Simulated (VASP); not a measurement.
# Be7Te (P-6m2) in VASP: further runs, part 2 of 3

VASP 6.6.1. Earlier steps stand in the parts before.

## Step 3: Relaxation of cell and atoms, PBE

This run uses another cell than the first one, of 10.87 Å³/atom.

Input file INCAR:

```
ALGO     = Normal         # electronic algorithm
EDIFF    = 1E-7           # SCF threshold, eV
EDIFFG   = -0.08          # ionic threshold
ENCUT    = 600            # plane-wave cutoff, eV
GGA      = PE             # functional
GGA_COMPAT= False        
IBRION   = 2              # ionic algorithm
ISIF     = 3              # what is computed and relaxed
ISMEAR   = 0              # smearing method
LASPH    = True           # aspherical terms in the spheres
LCHARG   = False          # write CHGCAR
LREAL    = False          # projectors in reciprocal space
LWAVE    = False          # write WAVECAR
NELM     = 120            # most SCF steps
NELMIN   = 4            
NSW      = 36             # ionic steps
PREC     = Accurate       # precision mode
SIGMA    = 0.2            # smearing width, eV
```

Input file KPOINTS:

```
k-points
0
Gamma
  4 4 3
```

Input file POSCAR:

```
Be7Te
1.0
    4.3892659700      0.0000000000      0.0000000000
   -2.1946329900      3.8012158400      0.0000000000
    0.0000000000      0.0000000000      5.2103534300
Be Te
7 1
Direct
    0.0132996400      0.6511805700      0.0000000000
    0.3488194300      0.3621190700      0.0000000000
    0.6378809300      0.9867003600      0.0000000000
    0.3488194300      0.9867003600      0.0000000000
    0.6378809300      0.6511805700      0.0000000000
    0.0132996400      0.3621190700      0.0000000000
    0.0000000000      0.0000000000      0.0000000000
    0.6666666700      0.3333333300      0.0000000000
```

Potentials or basis: VASP PAW PBE potentials, release 64 (Be, Te).

Launch:

```
$ cat potpaw_PBE.64/Be/POTCAR potpaw_PBE.64/Te/POTCAR > POTCAR
$ mpirun -np 1 vasp_std > vasp.out
```

OUTCAR:

```text
EDIFF = 1E-7
   EDIFFG = -0.08
   ENCUT = 600
   GGA = PE
   IBRION = 2
   ISIF = 3
   ISMEAR = 0
   LASPH = True
   LREAL = False
   NELM = 120
   NELMIN = 4
   NSW = 36
   PREC = Accurate

 ion  position               nearest neighbor table
   1  0.013  0.651  0.000-   6 1.27   8 1.46   4 1.47   7 1.56   5 1.65   3 2.38   2 2.38   8 2.93

   2  0.349  0.362  0.000-   5 1.27   8 1.46   6 1.47   7 1.56   4 1.65   1 2.38   3 2.38   8 2.93

   3  0.638  0.987  0.000-   4 1.27   8 1.46   5 1.47   7 1.56   6 1.65   1 2.38   2 2.38   8 2.93
[... 7 lines left out ...]
   7  0.000  0.000  0.000-   3 1.56   4 1.56   5 1.56   2 1.56   1 1.56   6 1.56   8 2.53   8 2.53
                             8 2.53
   8  0.667  0.333  0.000-   6 1.46   3 1.46   1 1.46   4 1.46   2 1.46   5 1.46   7 2.53   7 2.53
                             7 2.53   2 2.93   5 2.93   4 2.93   1 2.93   6 2.93   3 2.93

 -----------------------------------------------------------------------------
|                                                                             |
|           W    W    AA    RRRRR   N    N  II  N    N   GGGG   !!!           |
|           W    W   A  A   R    R  NN   N  II  NN   N  G    G  !!!           |
|           W    W  A    A  R    R  N N  N  II  N N  N  G       !!!           |
|           W WW W  AAAAAA  RRRRR   N  N N  II  N  N N  G  GGG   !            |
|           WW  WW  A    A  R   R   N   NN  II  N   NN  G    G                |
|           W    W  A    A  R    R  N    N  II  N    N   GGGG   !!!           |
|                                                                             |
|     The distance between some ions is very small. Please check the          |
|     nearest-neighbor list in the OUTCAR file.                               |
|     I HOPE YOU KNOW WHAT YOU ARE DOING!                                     |
|                                                                             |
 -----------------------------------------------------------------------------

  LATTYP: Found a hexagonal cell.
 ALAT       =     4.3892659700
 C/A-ratio  =     1.1870671464

  Lattice vectors:

 A1 = (   4.3892659700,   0.0000000000,   0.0000000000)
 A2 = (  -2.1946329900,   3.8012158400,   0.0000000000)
 A3 = (   0.0000000000,   0.0000000000,   5.2103534300)

Analysis of symmetry for initial positions (statically):
=====================================================================
 Subroutine PRICEL returns:
 Original cell was already a primitive cell.

[... 135 lines left out ...]
     AMIX     =   0.40;   BMIX     =  1.00
     AMIX_MAG =   1.60;   BMIX_MAG =  1.00
  volume/ion in A,a.u.               =      10.87        73.33
  Fermi-wavevector in a.u.,A,eV,Ry     =   1.003131  1.895643 13.691157  1.006272
  Thomas-Fermi vector in A             =   2.135663
   LORBIT       =      0    0 simple, 1 ext, 2 COOP (PROOUT), +10 PAW based schemes
   GGA     = PE    functional components
   LHFCALC =     F    Hartree Fock is set to
   AEXX    =    0.0000 exact exchange contribution
   IVDW    =     0    specifies the selected vdW correction
   LEPSILON=     F    determine dielectric tensor
   LRPA    =     F    only Hartree local field effects (RPA)
 conjugate gradient relaxation of ions
 non-spin polarized calculation
 Gauss-broadening in eV      SIGMA  =   0.20
  energy-cutoff  :      600.00
  volume of cell :       86.93
 maximum number of plane-waves:      2967
 NGX is ok and might be reduce to    36

--------------------------------------- Ionic step        1  -------------------------------------------

 number of electron      20.0000000 magnetization

 Free energy of the ion-electron system (eV)
  ---------------------------------------------------
  ext. energy  EPLUGINS =         0.00000000
  ---------------------------------------------------
  free energy    TOTEN  =        58.15421070 eV

  energy without entropy =       58.23488014  energy(sigma->0) =       58.19454542

 E-fermi :   5.5220     XC(G=0):  -8.2310

 val. band max:        5.4782359280   @ k =   0.2500   0.2500   0.3333
 cond. band min:       5.5629779577   @ k =   0.2500  -0.0000   0.0000
 fundamental gap:      0.0847420297
 Fermi energy:         5.5220251688
[... 403 lines left out ...]
      2      -6.0604      2.00000
      3      -5.4172      2.00000
      4      -4.2043      2.00000
      5      -3.4417      2.00000
      6      -2.8044      2.00000
      7      -2.5983      2.00000
      8      -1.5176      2.00000
      9      -0.5602      1.99977
     10      -0.4403      1.99549
     11       0.0311      0.62174
     12       0.6878      0.00000
     13       0.7428      0.00000
     14       1.8363      0.00000
     15       2.3269      0.00000

[... ionic steps 4 to 31 ...]

--------------------------------------- Ionic step       32  -------------------------------------------

 number of electron      20.0000003 magnetization

------------------------ aborting loop because EDIFF is reached ----------------------------------------
[... 79 lines left out ...]
--------------------------------------- Ionic step       34  -------------------------------------------

 number of electron      20.0000002 magnetization

 Free energy of the ion-electron system (eV)
  ---------------------------------------------------
  ext. energy  EPLUGINS =         0.00000000
  ---------------------------------------------------
  free energy    TOTEN  =       -20.85328919 eV

  energy without entropy =      -20.74815369  energy(sigma->0) =      -20.80072144

 E-fermi :   2.6692     XC(G=0):  -8.2410

 val. band max:        2.4788459823   @ k =   0.0000   0.0000   0.3333
 cond. band min:       2.6700112052   @ k =   0.2500  -0.0000   0.3333
 fundamental gap:      0.1911652229
 Fermi energy:         2.6692097714
[... 177 lines left out ...]
  FREE ENERGIE OF THE ION-ELECTRON SYSTEM (eV)
  ---------------------------------------------------
  free  energy   TOTEN  =       -20.8532891866 eV

  energy  without entropy=      -20.7481536874  energy(sigma->0) =      -20.80072144

 reached required accuracy - stopping structural energy minimisation
```

OSZICAR:

```text
N       E                     dE             d eps       ncg     rms          rms(c)
DAV:   1     0.201628304810E+03    0.20163E+03   -0.96975E+03   240   0.126E+03
DAV:   2     0.415615014273E+02   -0.16007E+03   -0.15463E+03   318   0.275E+02
DAV:   3     0.332541804937E+02   -0.83073E+01   -0.82251E+01   324   0.682E+01
[... 440 lines left out ...]
DAV:   3    -0.208532929434E+02    0.68836E-04   -0.38266E-04   289   0.860E-02    0.171E-02
DAV:   4    -0.208532915496E+02    0.13938E-05   -0.27422E-05   310   0.308E-02    0.104E-02
DAV:   5    -0.208532898859E+02    0.16637E-05   -0.38420E-06   282   0.100E-02    0.515E-03
DAV:   6    -0.208532892296E+02    0.65628E-06   -0.16554E-06   268   0.642E-03    0.138E-03
DAV:   7    -0.208532891866E+02    0.43044E-07   -0.12619E-07   169   0.222E-03
  34 F= -.20853289E+02 E0= -.20800721E+02  d E =-.389516E-02
```

CONTCAR:

```text
Be7Te
   1.00000000000000
     6.7424832267101822   -0.0000000026561936    0.0000000000000000
    -3.3712416233360711    5.8391617750202069    0.0000000000000000
     0.0000000000000000    0.0000000000000000    3.6526001615561836
  Be              Te
     7     1
Direct
     0.3158413108152034    0.9849244189257692    0.0000000000000000
     0.0150755812897242    0.3309168921130604    0.0000000000000000
     0.6690831078950726    0.6841586889611706    0.0000000000000000
     0.0150755812515788    0.6841586890762149    0.0000000000000000
     0.6690831079955216    0.9849244189962055    0.0000000000000000
     0.3158413107528998    0.3309168919275797    0.0000000000000000
     0.0000000000000000    0.0000000000000000    0.0000000000000000
     0.6666666699999979    0.3333333300000021    0.0000000000000000

  0.00000000E+00  0.00000000E+00  0.00000000E+00
  0.00000000E+00  0.00000000E+00  0.00000000E+00
  0.00000000E+00  0.00000000E+00  0.00000000E+00
  0.00000000E+00  0.00000000E+00  0.00000000E+00
  0.00000000E+00  0.00000000E+00  0.00000000E+00
  0.00000000E+00  0.00000000E+00  0.00000000E+00
  0.00000000E+00  0.00000000E+00  0.00000000E+00
  0.00000000E+00  0.00000000E+00  0.00000000E+00
```

It took 11 min on 1 thread of Intel Xeon 8481C, shared host; peak memory 0.23 GiB.

What came out:

```
Free energy                           : -20.8533 eV
Relaxed volume                        : 17.98 Å³/atom
Relaxed cell                          : a = 6.742 Å, b = 6.742 Å, c = 3.653 Å, α = 90.00°, β = 90.00°, γ = 120.00°
Space group after relaxing (to 0.1 Å) : P-6m2 (No. 187)
Pressure after relaxing               : 0.0 GPa
Largest force after relaxing          : 0.074 eV/Å
Band gap on the k mesh                : zero (bands 10 and 11 overlap by 1.13 eV)
```

Forces in eV/Å, atoms in the order of the input:
```
Be  -0.068  0.031  0.000
Be   0.007 -0.074  0.000
Be   0.060  0.043  0.000
Be  -0.060  0.043  0.000
Be   0.068  0.031  0.000
Be  -0.007 -0.074  0.000
Be   0.000  0.000  0.000
Te   0.000  0.000  0.000
```

Final structure:
```yaml
crystal:
  lattice:
    - [6.74248, 0.00000, 0.00000]
    - [-3.37124, 5.83916, 0.00000]
    - [0.00000, 0.00000, 3.65260]
  atoms:
    - { symbol: Be, position: [0.31584, 0.98492, 0.00000] }
    - { symbol: Be, position: [0.01508, 0.33092, 0.00000] }
    - { symbol: Be, position: [0.66908, 0.68416, 0.00000] }
    - { symbol: Be, position: [0.01508, 0.68416, 0.00000] }
    - { symbol: Be, position: [0.66908, 0.98492, 0.00000] }
    - { symbol: Be, position: [0.31584, 0.33092, 0.00000] }
    - { symbol: Be, position: [0.00000, 0.00000, 0.00000] }
    - { symbol: Te, position: [0.66667, 0.33333, 0.00000] }
```

Levels at points of the mesh, in eV from the Fermi level:
| k point | band 6 | band 7 | band 8 | band 9 | band 10 | band 11 | band 12 | band 13 | band 14 | band 15 |
| --- | --- | --- | --- | --- | --- | --- | --- | --- | --- | --- |
| (0.00, 0.00, 0.00) | -3.71 | -2.52 | -1.35 | 0.83 | 0.83 | 1.73 | 1.73 | 2.73 | 2.89 | 4.47 |
| (0.50, 0.00, 0.00) | -2.94 | -2.04 | -1.31 | -1.20 | -0.34 | 1.52 | 2.05 | 3.00 | 3.65 | 3.93 |

Caveat: the k points lie up to 0.57 Å⁻¹ apart in the final cell, too coarse for converged energies and pressures of a metal; the volume moved by over 15 % at a fixed basis, so the end points are rough; spin-orbit coupling is left out, which moves the levels of the heavy elements; this functional lacks dispersion, which binds layers or chains, so the pressure and a relaxed spacing across them are unreliable; the relaxation stopped at a loose force limit of 0.08 eV/Å, so its end isn't a converged minimum.

(Continued in part 3 of 3.)

The gap in the log of VASP goes by the Fermi energy; the results here count the filled bands.